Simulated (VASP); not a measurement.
# Y3As2 (an interface model) in VASP: single point with PBE

Aim: the single point of Y3As2 (an interface model) with PBE.

Program: VASP 6.6.1. These are calculated values, not measurements. Logs are shortened: lines on timing, memory, paths and dates and some standing lists are left out, and cuts for length are marked.

**1. The cell of the first run**

The cell holds layers of an interface, 5 atoms: a = 3.605 Å, b = 3.605 Å, c = 24.297 Å, α = 90.00°, β = 90.00°, γ = 120.00°.

**2. Single point, PBE**

Input file INCAR:

```
PREC     = Accurate       # precision mode
ENCUT    = 400            # plane-wave cutoff, eV
EDIFF    = 1E-6           # SCF threshold, eV
ISMEAR   = 1              # smearing method
SIGMA    = 0.1            # smearing width, eV
LREAL    = False          # projectors in reciprocal space
LASPH    = True           # aspherical terms in the spheres
NELM     = 120            # most SCF steps
ALGO     = Normal         # electronic algorithm
ISIF     = 2              # what is computed and relaxed
LWAVE    = False          # write WAVECAR
LCHARG   = True           # write CHGCAR
LDIPOL   = True         
IDIPOL   = 3            
DIPOL    = 0.5 0.5 0.511
GGA      = PE             # functional
LELF     = True           # ELF
LVHAR    = True         
LVACPOTAV= True         
NBANDS   = 30             # bands
GGA_COMPAT= False        
NELMDL   = -8
```

Input file KPOINTS:

```
Automatic mesh
0
Gamma
  8 8 1
```

Input file POSCAR:

```
Y3As2
1.0
    3.6048451667      0.0000000000      0.0000000000
   -1.8024225834      3.1218874911      0.0000000000
    0.0000000000      0.0000000000     24.2968881219
Y As
3 2
Direct
    0.6666666667      0.3333333333      0.2881027383
    0.3333333333      0.6666666667      0.4024982579
    0.6666666667      0.3333333333      0.5207810880
    0.6666666667      0.3333333333      0.6427272741
    0.0000000000      1.0000000000      0.7000837974
```

Potentials or basis: VASP PAW PBE potentials, release 64 (Y_sv, As).

Command:

```
> cat potpaw_PBE.64/Y_sv/POTCAR potpaw_PBE.64/As/POTCAR > POTCAR
> mpirun -np 1 vasp_std > vasp.out
```

OUTCAR:

```text
PREC = Accurate
   ENCUT = 400
   EDIFF = 1E-6
   ISMEAR = 1
   LREAL = False
   LASPH = True
   NELM = 120
   ISIF = 2
   GGA = PE
   NELMDL = -8

 ion  position               nearest neighbor table
   1  0.667  0.333  0.288-   2 3.47   2 3.47   2 3.47
   2  0.333  0.667  0.402-   1 3.47   1 3.47   1 3.47   3 3.55   3 3.55   3 3.55
   3  0.667  0.333  0.521-   4 2.96   2 3.55   2 3.55   2 3.55
   4  0.667  0.333  0.643-   5 2.50   5 2.50   5 2.50   3 2.96
   5  0.000  0.000  0.700-   4 2.50   4 2.50   4 2.50

  LATTYP: Found a hexagonal cell.
 ALAT       =     3.6048451667
 C/A-ratio  =     6.7400642741

  Lattice vectors:

 A1 = (   3.6048451667,   0.0000000000,   0.0000000000)
 A2 = (  -1.8024225834,   3.1218874911,   0.0000000000)
 A3 = (   0.0000000000,   0.0000000000,  24.2968881219)

Analysis of symmetry for initial positions (statically):
=====================================================================
 Subroutine PRICEL returns:
 Original cell was already a primitive cell.

 Routine SETGRP: Setting up the symmetry group for a
 hexagonal supercell.

 Subroutine GETGRP returns: Found  6 space group operations
 (whereof  6 operations were pure point group operations)
 out of a pool of 24 trial point group operations.

The static configuration has the point symmetry C_3v.

Analysis of symmetry for dynamics (positions and initial velocities):
=====================================================================
 Subroutine PRICEL returns:
 Original cell was already a primitive cell.

 Routine SETGRP: Setting up the symmetry group for a
 hexagonal supercell.

 Subroutine GETGRP returns: Found  6 space group operations
 (whereof  6 operations were pure point group operations)
 out of a pool of 24 trial point group operations.

The dynamic configuration has the point symmetry C_3v.

 Subroutine INISYM returns: Found  6 space group operations
 (whereof  6 operations are pure point group operations),
 and found     1 'primitive' translations

----------------------------------------------------------------------------------------

                                     Primitive cell

  volume of cell :     273.4353

  direct lattice vectors                    reciprocal lattice vectors
     3.604845167  0.000000000  0.000000000     0.277404425  0.160159519  0.000000000
    -1.802422583  3.121887491  0.000000000     0.000000000  0.320319039  0.000000000
     0.000000000  0.000000000 24.296888122     0.000000000  0.000000000  0.041157534

  length of vectors
     3.604845167  3.604845167 24.296888122     0.320319039  0.320319039  0.041157534

  position of ions in fractional coordinates (direct lattice)
     0.666666667  0.333333333  0.288102738
     0.333333333  0.666666667  0.402498258
     0.666666667  0.333333333  0.520781088
     0.666666667  0.333333333  0.642727274
     0.000000000  0.000000000  0.700083797

  ion indices of the primitive-cell ions
   primitive index   ion index
                 1           1
                 2           2
                 3           3
                 4           4
                 5           5

----------------------------------------------------------------------------------------

 KPOINTS: Automatic mesh

Automatic generation of k-mesh.
 Grid dimensions read from file:
 generate k-points for:    8    8    1

 Generating k-lattice:

  Cartesian coordinates                     Fractional coordinates (reciprocal lattice)
     0.034675553  0.020019940  0.000000000     0.125000000  0.000000000  0.000000000
     0.000000000  0.040039880  0.000000000     0.000000000  0.125000000  0.000000000
     0.000000000  0.000000000  0.041157534     0.000000000  0.000000000  1.000000000

  Length of vectors
     0.040039880  0.040039880  0.041157534

  Shift w.r.t. Gamma in fractional coordinates (k-lattice)
     0.000000000  0.000000000  0.000000000

 Subroutine IBZKPT returns following result:
 ===========================================

 Found     10 irreducible k-points:

 Following reciprocal coordinates:
            Coordinates               Weight
  0.000000  0.000000  0.000000      1.000000
  0.125000 -0.000000  0.000000      6.000000
  0.250000 -0.000000  0.000000      6.000000
  0.375000 -0.000000  0.000000      6.000000
  0.500000 -0.000000  0.000000      3.000000
  0.125000  0.125000  0.000000      6.000000
  0.250000  0.125000  0.000000     12.000000
  0.375000  0.125000  0.000000     12.000000
  0.250000  0.250000  0.000000      6.000000
  0.375000  0.250000  0.000000      6.000000
   k-points           NKPTS =     10   k-points in BZ     NKDIM =     10   number of bands    NBANDS=     30
   number of dos      NEDOS =    301   number of ions     NIONS =      5
   total plane-waves  NPLWV =  92160
   dimension x,y,z NGX =    24 NGY =   24 NGZ =  160
   dimension x,y,z NGXF=    48 NGYF=   48 NGZF=  320
   ions per type =               3   2
   NGX,Y,Z   is equivalent  to a cutoff of  11.07, 11.07, 10.95 a.u.
   NGXF,Y,Z  is equivalent  to a cutoff of  22.14, 22.14, 21.90 a.u.
 SYSTEM =  unknown system
   PREC   = accura    normal or accurate (medium, high low for compatibility)
   ISTART =      0    job   : 0-new  1-cont  2-samecut
   ICHARG =      2    charge: 1-file 2-atom 10-const
   ISPIN  =      1    spin polarized calculation?
   LNONCOLLINEAR =      F non collinear calculations
   LSORBIT =      F    spin-orbit coupling
   LASPH  =      T    aspherical Exc in radial PAW
   ENCUT  =  400.0 eV  29.40 Ry    5.42 a.u.   5.88  5.88 39.62*2*pi/ulx,y,z
   NELM   =    120;   NELMIN=  2; NELMDL= -8     # of ELM steps
   EDIFF  = 0.1E-05   stopping-criterion for ELM
   LREAL  =      F    real-space projection
   EDIFFG = 0.1E-04   stopping-criterion for IOM
   NSW    =      0    number of steps for IOM
   IBRION =     -1    ionic relax: 0-MD 1-quasi-New 2-CG
   NFREE  =      0    steps in history (QN), initial steepest desc. (CG)
   ISIF   =      2    stress and relaxation
   ISYM   =      2    0-nonsym 1-usesym 2-fastsym
   POTIM  = 0.5000    time-step for ionic-motion
   TEBEG  =    0.0;   TEEND  =   0.0 temperature during run
   PSTRESS=    0.0 pullay stress
   NELECT =      43.0000    total number of electrons
   NUPDOWN=      -1.0000    fix difference up-down
   EMIN   =  10.00;   EMAX   =-10.00  energy-range for DOS
   EFERMI =   0.00;   METHOD = LEGACY
   ISMEAR =     1;   SIGMA  =   0.10  broadening in eV -4-tet -1-fermi 0-gaus
   EFERMI_NEDOS =   21; number of points for ismear=-14 and -15
   IALGO  =     38    algorithm
   IMIX   =      4    mixing-type and parameters
     AMIX     =   0.40;   BMIX     =  1.00
     AMIX_MAG =   1.60;   BMIX_MAG =  1.00
  volume/ion in A,a.u.               =      54.69       369.05
  Fermi-wavevector in a.u.,A,eV,Ry     =   0.883648  1.669853 10.623897  0.780834
  Thomas-Fermi vector in A             =   2.004443
   LORBIT       =      0    0 simple, 1 ext, 2 COOP (PROOUT), +10 PAW based schemes
   GGA     = PE    functional components
   LHFCALC =     F    Hartree Fock is set to
   AEXX    =    0.0000 exact exchange contribution
   IVDW    =     0    specifies the selected vdW correction
   LEPSILON=     F    determine dielectric tensor
   LRPA    =     F    only Hartree local field effects (RPA)
 non-spin polarized calculation
 Methfessel and Paxton  Order N= 1 SIGMA  =   0.10
  energy-cutoff  :      400.00
  volume of cell :      273.44
 maximum number of plane-waves:      4998
 NGX is ok and might be reduce to    24
   NGX = 11   NGY = 11   NGZ = 79

 dipolmoment           0.000000      0.000000     -0.007190 electrons x Angstroem

 number of electron      42.9999993 magnetization

 dipolmoment           0.000000      0.000000      0.066372 electrons x Angstroem

 Free energy of the ion-electron system (eV)
  ---------------------------------------------------
  ext. energy  EPLUGINS =         0.00000000
  ---------------------------------------------------
  free energy    TOTEN  =       -27.79456594 eV

  energy without entropy =      -27.79910061  energy(sigma->0) =      -27.79607750

 E-fermi :   0.2129     XC(G=0):  -5.6434

 val. band max:        0.1995682614   @ k =   0.3750   0.2500   0.0000
 cond. band min:       0.2225462083   @ k =   0.2500  -0.0000   0.0000
 fundamental gap:      0.0229779468
 Fermi energy:         0.2128775274

 k-point     1 :       0.0000    0.0000    0.0000
  band No.  band energies     occupation
      1     -42.8084      2.00000
      2     -42.6413      2.00000
      3     -42.1965      2.00000
      4     -22.9030      2.00000
      5     -22.6930      2.00000
      6     -22.5583      2.00000
[... 22 lines left out ...]
     29       2.3081      0.00000
     30       2.3081      0.00000

 k-point     2 :       0.1250   -0.0000    0.0000
  band No.  band energies     occupation
      1     -42.8025      2.00000
      2     -42.6354      2.00000
      3     -42.1909      2.00000
      4     -22.8894      2.00000
      5     -22.6855      2.00000
      6     -22.6203      2.00000
[... 22 lines left out ...]
     29       2.2523      0.00000
     30       2.5408      0.00000

 k-point     3 :       0.2500   -0.0000    0.0000
  band No.  band energies     occupation
      1     -42.7883      2.00000
      2     -42.6211      2.00000
      3     -42.1772      2.00000
      4     -22.8594      2.00000
      5     -22.7722      2.00000
      6     -22.6605      2.00000
[... 22 lines left out ...]
     29       2.5589      0.00000
     30       2.7497      0.00000

 k-point     4 :       0.3750   -0.0000    0.0000
  band No.  band energies     occupation
      1     -42.7740      2.00000
      2     -42.6068      2.00000
      3     -42.1635      2.00000
      4     -22.9177      2.00000
      5     -22.8306      2.00000
      6     -22.7692      2.00000
[... 22 lines left out ...]
     29       2.7740      0.00000
     30       2.9127      0.00000

 k-point     5 :       0.5000   -0.0000    0.0000
  band No.  band energies     occupation
      1     -42.7680      2.00000
      2     -42.6009      2.00000
      3     -42.1578      2.00000
      4     -22.9743      2.00000
      5     -22.8373      2.00000
      6     -22.8121      2.00000
[... 22 lines left out ...]
     29       2.7275      0.00000
     30       2.7852      0.00000

 k-point     6 :       0.1250    0.1250    0.0000
  band No.  band energies     occupation
      1     -42.7924      2.00000
      2     -42.6253      2.00000
      3     -42.1812      2.00000
      4     -22.8673      2.00000
      5     -22.7245      2.00000
      6     -22.6641      2.00000
[... 22 lines left out ...]
     29       2.3619      0.00000
     30       2.6918      0.00000

 k-point     7 :       0.2500    0.1250    0.0000
  band No.  band energies     occupation
      1     -42.7782      2.00000
      2     -42.6110      2.00000
      3     -42.1675      2.00000
      4     -22.8603      2.00000
      5     -22.8299      2.00000
      6     -22.7098      2.00000
[... 22 lines left out ...]
     29       2.5179      0.00000
     30       2.6984      0.00000

 k-point     8 :       0.3750    0.1250    0.0000
  band No.  band energies     occupation
      1     -42.7680      2.00000
      2     -42.6009      2.00000
      3     -42.1578      2.00000
      4     -22.9425      2.00000
      5     -22.8223      2.00000
      6     -22.7935      2.00000
[... 22 lines left out ...]
     29       2.4563      0.00000
     30       2.8631      0.00000

 k-point     9 :       0.2500    0.2500    0.0000
  band No.  band energies     occupation
      1     -42.7680      2.00000
      2     -42.6009      2.00000
      3     -42.1578      2.00000
      4     -22.8981      2.00000
      5     -22.8160      2.00000
      6     -22.7565      2.00000
[... 22 lines left out ...]
     29       2.6059      0.00000
     30       2.7415      0.00000

 k-point    10 :       0.3750    0.2500    0.0000
  band No.  band energies     occupation
      1     -42.7638      2.00000
      2     -42.5967      2.00000
      3     -42.1538      2.00000
      4     -22.9004      2.00000
      5     -22.8093      2.00000
      6     -22.7896      2.00000
[... 22 lines left out ...]
     29       2.6000      0.00000
     30       2.9447      0.00000

------------------------ aborting loop because EDIFF is reached ----------------------------------------

  FORCE on cell =-STRESS in cart. coord.  units (eV):
  Direction    XX          YY          ZZ          XY          YZ          ZX
  --------------------------------------------------------------------------------------
  -------------------------------------------------------------------------------------
  Total        0.2494794      0.2494794      0.1665431     -0.0000000     -0.0000000      0.0000000
  in kB        1.4618095      1.4618095      0.9758493     -0.0000000     -0.0000000      0.0000000
  external PRESSURE =       1.2998228 kB  Pullay stress =       0.0000000 kB

 VOLUME and BASIS-vectors are now :
 -----------------------------------------------------------------------------
  energy-cutoff  :      400.00
  volume of cell :      273.44
      direct lattice vectors                 reciprocal lattice vectors
     3.604845167  0.000000000  0.000000000     0.277404425  0.160159519  0.000000000
    -1.802422583  3.121887491  0.000000000     0.000000000  0.320319039  0.000000000
     0.000000000  0.000000000 24.296888122     0.000000000  0.000000000  0.041157534

 POSITION                                       TOTAL-FORCE (eV/Angst)
 -----------------------------------------------------------------------------------
      1.80242      1.04063      7.00000        -0.000000      0.000000     -0.000288
     -0.00000      2.08126      9.77946         0.000000     -0.000000      0.000118
      1.80242      1.04063     12.65336         0.000000     -0.000000     -0.036063
      1.80242      1.04063     15.61627        -0.000000      0.000000     -0.022547
      0.00000      0.00000     17.00986         0.000000      0.000000      0.058780
 -----------------------------------------------------------------------------------
    total drift:                               -0.000000      0.000000     -0.000563

  FREE ENERGIE OF THE ION-ELECTRON SYSTEM (eV)
  ---------------------------------------------------
  free  energy   TOTEN  =       -27.7945659388 eV

  energy  without entropy=      -27.7991006143  energy(sigma->0) =      -27.79607750

 vacuum level on the upper side and lower side of the slab         4.461         3.393
```

Run time: 4.8 min. Hardware: 1 thread of Intel Xeon 8481C, shared host; peak memory 0.31 GiB.

What came out:

* Free energy: -27.7946 eV
* Largest force: 0.059 eV/Å
* Band gap on the k mesh: zero (an odd number of electrons rules out a gap without spin polarisation)

Forces on the atoms (eV/Å):
```
Y    0.000  0.000  0.000
Y    0.000  0.000  0.000
Y    0.000  0.000 -0.036
As   0.000  0.000 -0.023
As   0.000  0.000  0.059
```

The gap in the log of VASP goes by the Fermi energy; the results here count the filled bands.